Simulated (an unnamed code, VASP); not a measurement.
Two plane-wave programs on Sn

File INCAR:

```
SYSTEM = Sn
  PREC = Accurate
  ENCUT = 500
  EDIFF = 1E-6
  ISMEAR = 0
  SIGMA = 0.15
  LREAL = .False.
  LASPH = .True.
  NELM = 120
  ALGO = Normal
  ISIF = 2
  LWAVE = .False.
  LCHARG = .True.
  GGA = PS
  LVHAR = .True.
  NBANDS = 66
  GGA_COMPAT = .False.
  KPAR = 4
```

The input KPOINTS:

```
regular mesh
0
Gamma
  10 10 10
  0 0 0
```

The input POSCAR:

```
Sn
1.0
   -3.4530780000      3.5510940000     -4.6766840000
   -3.4530780000     -3.5510940000      4.6766840000
    3.4530780000      3.5510940000      4.6766840000
Sn
8
Direct
    0.5000000000      0.5000000000      0.0000000000
    0.5000000000      0.0000000000      0.0000000000
    0.0000000000      0.5000000000      0.0000000000
    0.0000000000      0.0000000000      0.0000000000
    0.5000000000      0.5000000000      0.5000000000
    0.5000000000      0.0000000000      0.5000000000
    0.0000000000      0.5000000000      0.5000000000
    0.0000000000      0.0000000000      0.5000000000
```

Input for the unnamed code:

```yaml
crystal:
  lattice:
    - [-3.453078, 3.551094, -4.676684]
    - [-3.453078, -3.551094, 4.676684]
    - [3.453078, 3.551094, 4.676684]
  atoms:
    - { symbol: Sn, position: [0.5, 0.5, 0.0] }
    - { symbol: Sn, position: [0.5, 0.0, 0.0] }
    - { symbol: Sn, position: [0.0, 0.5, 0.0] }
    - { symbol: Sn, position: [0.0, 0.0, 0.0] }
    - { symbol: Sn, position: [0.5, 0.5, 0.5] }
    - { symbol: Sn, position: [0.5, 0.0, 0.5] }
    - { symbol: Sn, position: [0.0, 0.5, 0.5] }
    - { symbol: Sn, position: [0.0, 0.0, 0.5] }
basis:
  ecutwfc: 420
kpoints:
  mp_grid: { grid: [10, 10, 10] }
hamiltonian:
  xc: pbesol
scf:
  occupations: { method: gaussian, width: 0.15 }
output:
  forces: true
  stress: true
  eigenvalues: true
```

Alike in both runs: task single point; functional PBEsol; k mesh 10 × 10 × 10; occupations gaussian, width 0.15 eV; no spin polarisation.

```csv
,VASP,unnamed code
version,VASP 6.6.1,unnamed code
potentials or method,"VASP PAW PBE potentials, release 64 (Sn_d)","scalar-relativistic, plane waves, PAW"
plane-wave cutoff (eV),500,420
valence electrons in the cell,112,112
```

```tsv
	VASP	unnamed code	unnamed code less VASP
gap on the k mesh at the Fermi level (eV)	none	none	-
pressure (GPa)	-3.6	-3.6	+0.06
traceless stress, the component that is largest in VASP (GPa)	0.43	0.43	0.000
```

VASP's potentials were made for PBE, not for PBEsol. A gap of «none» marks a metal or a gap that the smearing closes. The functional is the same, so the differences come from potentials, cutoffs and numerics.

Run times:

|  | unnamed code | VASP |
| --- | --- | --- |
| wall time | 76 s | not given |
| run on | 2 threads | 4 cores (one MPI rank each) |
| processor | Arm Neoverse V2 | Intel Xeon Platinum 8175M (Skylake/Cascade Lake) |
| launch command | `dft run input.yaml --threads 2 --pin off --max-ram 5120MiB --backend cpu --events-out ev --progress --plain --runs-dir out` | `mpirun -np 4 vasp_std > vasp.out` |

Each run was timed once on a shared host, so it is rough. A run may also have computed things that aren't shown. The unnamed code was a development build. These times show the scale of the cost.
